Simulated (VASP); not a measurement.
Write the native input for VASP 6.6.1 that does the following.

```
Task                   : single point
Functional             : PBE
Potentials or basis    : VASP PAW PBE potentials, release 64 (Mg, O)
Cutoff                 : 520 eV
k mesh                 : 1 × 1 × 1
Occupations            : fermi-dirac, width 0.01 eV
Spin                   : no spin polarisation
Dipole correction      : no
Further INCAR settings : LREAL = Auto; ALGO = Normal; EDIFF = 1e-06; NBANDS = 82
```

The structure of Mg16O15 (a cell with a defect) (vacancy hop of O) lies in POSCAR:

```
Mg16O15
1.0
   -4.2543812300      4.2543812300      4.2543812300
    4.2543812300     -4.2543812300      4.2543812300
    4.2543812300      4.2543812300     -4.2543812300
Mg O
16 15
Direct
    0.0002446889     -0.0034458595     -0.0036115710
    0.0003117962      0.2505246809      0.7502964185
    0.0002905240      0.5044567903      0.5041968230
    0.0002914642      0.7505173672      0.2502716476
    0.2503514477      0.0004993676      0.7502959484
    0.2543258212      0.2505551201      0.5043175221
    0.2544701430      0.5046520008      0.2503633178
    0.2504156168      0.7505707240      0.0002965179
    0.5003932146      0.0005742316      0.5003457342
    0.5003486723      0.2505880273      0.2503388724
    0.5003738229      0.5004873529      0.0003050972
    0.5003409156      0.7504877507      0.7502693876
    0.7464828205     -0.0034134224      0.2502313362
    0.7464524988      0.2505202149     -0.0036007586
    0.7504208785      0.5005442354      0.7503411959
    0.7504172352      0.7506256086      0.5003201135
    0.0004561180      0.0008520628      0.5000561504
    0.4997147376      0.5002170433      0.5000010307
    0.0003871303      0.5002263279      0.0006220646
    0.0002845302      0.7505480415      0.7503018247
    0.2499803009      0.0007996463      0.2502943301
    0.2499980473      0.2505338479      0.0005931532
    0.2499124884      0.5001229051      0.7495986673
    0.2499510369      0.7498049252      0.4998987832
    0.5007776419      0.0007357122      0.0004686933
    0.5003867507      0.2504957695      0.7503520083
    0.5004315281      0.7505908209      0.2503188930
    0.7506223179      0.0008029370      0.7508740584
    0.7506514643      0.2505105778      0.5000125482
    0.7506844891      0.5002568846      0.2503380497
    0.7505958745      0.7510227286      0.0005688254
```

The input as run:

INCAR

```
SYSTEM = Mg16O15
ALGO = Normal
EDIFF = 1E-6
ENCUT = 520
GGA = PE
GGA_COMPAT = .False.
ISIF = 2
ISMEAR = -1
LASPH = .True.
LCHARG = .True.
LELF = .True.
LREAL = Auto
LVHAR = .True.
LWAVE = .False.
NBANDS = 82
NELM = 120
PREC = Accurate
SIGMA = 0.01
```

KPOINTS

```
k-points
0
Gamma
  1 1 1
  0 0 0
```

Potentials or basis: VASP PAW PBE potentials, release 64 (Mg, O).

Command:

```sh
$ cat potpaw_PBE.64/Mg/POTCAR potpaw_PBE.64/O/POTCAR > POTCAR
$ mpirun -np 1 vasp_gam > vasp.out
```

It gave:

The pressure is 1.1 GPa, the largest force is 0.021 eV/Å and the band gap on the k mesh is 3.58 eV.

Caveat: the k points lie up to 1.04 Å⁻¹ apart.

Wall time 100 s on 1 thread of Intel Xeon 6975P-C, on a shared host, peak memory 0.39 GiB.
